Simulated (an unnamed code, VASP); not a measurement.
One calculation of BiCCl, two programs

Contents of INCAR:

```
SYSTEM = BiCCl
PREC = Accurate
ENCUT = 600
EDIFF = 1E-7
ISMEAR = 0
SIGMA = 0.1
LREAL = .FALSE.
LASPH = .TRUE.
NELM = 80
ALGO = Normal
ISIF = 3
LWAVE = .FALSE.
LCHARG = .FALSE.
GGA = PE
IBRION = 2
NSW = 100
EDIFFG = -0.01
```

KPOINTS

```
Automatic mesh
0
G
  12 12 8
  0 0 0
```

POSCAR

```
BiCCl
1.0
    4.9615597517      0.0000000000      0.0000000000
   -2.4807798758      4.2968367873      0.0000000000
    0.0000000000      0.0000000000      5.6597272465
Bi C Cl
2 2 2
Direct
    0.6666666667      0.3333333333      0.2500000000
    0.3333333333      0.6666666667      0.7500000000
    0.0000000000      0.0000000000      0.5000000000
    0.0000000000      0.0000000000      0.0000000000
    0.3333333333      0.6666666667      0.2500000000
    0.6666666667      0.3333333333      0.7500000000
```

Input for the unnamed code:

```yaml
crystal:
  lattice:
    - [4.9615597517, 0.0, 0.0]
    - [-2.4807798758, 4.2968367873, 0.0]
    - [0.0, 0.0, 5.6597272465]
  atoms:
    - { symbol: Bi, position: [0.6666666667, 0.3333333333, 0.25] }
    - { symbol: Bi, position: [0.3333333333, 0.6666666667, 0.75] }
    - { symbol: C, position: [0.0, 0.0, 0.5] }
    - { symbol: C, position: [0.0, 0.0, 0.0] }
    - { symbol: Cl, position: [0.3333333333, 0.6666666667, 0.25] }
    - { symbol: Cl, position: [0.6666666667, 0.3333333333, 0.75] }
basis:
  ecutwfc: 420
kpoints:
  mp_grid: { grid: [12, 12, 8] }
hamiltonian:
  xc: pbe
scf:
  occupations: { method: gaussian, width: 0.1 }
output:
  forces: true
  stress: true
  eigenvalues: true
relax:
  adjacent_minimum: "off"
  f_tol: 0.01
  max_steps: 80
  cell: { stress_tol: 0.05 }
```

Change from the starting cell: species swapped into the NdAsPd type (P6_3/mmc, No. 194).

Alike in both runs: task relaxation of cell and atoms; functional PBE; k mesh 12 × 12 × 8; occupations gaussian, width 0.1 eV; no spin polarisation.

```csv
,VASP,unnamed code
version,VASP 6.6.1,unnamed code
potentials or method,"VASP PAW PBE potentials, release 64 (Bi_d, C, Cl)","scalar-relativistic, plane waves, PAW"
plane-wave cutoff (eV),600,420
valence electrons in the cell,52,52
```

```csv
,VASP,unnamed code,unnamed code less VASP
"gap on the k mesh at the Fermi level, each at its own relaxed structure (eV)",none,none,-
relaxed volume (Å³/atom),20.11,20.11,-0.001
relaxed length of the cell vector where the two differ most in proportion (Å),5.663,5.667,+0.0041
```

A gap of «none» marks a metal or a gap that the smearing closes.

Neither program's run includes spin-orbit coupling.

Cost of the runs:

- unnamed code: 58 s of wall time on 1 thread of an Intel Xeon Platinum 8488C (Sapphire Rapids), started by `dft run input.yaml --threads 1 --pin off --max-ram 2560MiB --backend cpu --events-out ev --progress --plain --runs-dir out`.

Each time is that of a single run on a shared host, so it is rough. The unnamed code's time covers its whole relaxation, of 3 steps. The unnamed code was a development build. These times show the scale of the cost.
